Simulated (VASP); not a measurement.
A run of VASP 6.6.1:

File INCAR:

```
PREC     = Accurate       # precision mode
ENCUT    = 500            # plane-wave cutoff, eV
EDIFF    = 1E-6           # SCF threshold, eV
ISMEAR   = 0              # smearing method
SIGMA    = 0.02           # smearing width, eV
LREAL    = False          # projectors in reciprocal space
LASPH    = True           # aspherical terms in the spheres
NELM     = 120            # most SCF steps
ALGO     = Normal         # electronic algorithm
ISIF     = 2              # what is computed and relaxed
LWAVE    = False          # write WAVECAR
LCHARG   = False          # write CHGCAR
NBANDS   = 11             # bands
GGA_COMPAT= False
```

The input KPOINTS:

```
Automatic mesh
0
Gamma
  10 10 10
```

Contents of POSCAR:

```
Si
1.0
    0.0000000000      2.7007329253      2.7007329253
    2.7007329253      0.0000000000      2.7007329253
    2.7007329253      2.7007329253      0.0000000000
Si
2
Direct
    0.0000000000      0.0000000000      0.0000000000
    0.2500000000      0.2500000000      0.2500000000
```

Potentials or basis: VASP PAW LDA potentials, release 64 (Si).

Run with:

```bash
$ cat potpaw_LDA.64/Si/POTCAR > POTCAR
$ mpirun -np 1 vasp_std > vasp.out
```

Hardware: 1 thread of Intel(R) Xeon(R) Processor (Emerald Rapids), on a shared host.

Q: Estimate the wall time of this run.

A: Run time: 8 s on 1 thread of Intel(R) Xeon(R) Processor (Emerald Rapids) (shared host), peak memory 0.14 GiB. Counts: scf iterations 11, k points 47.
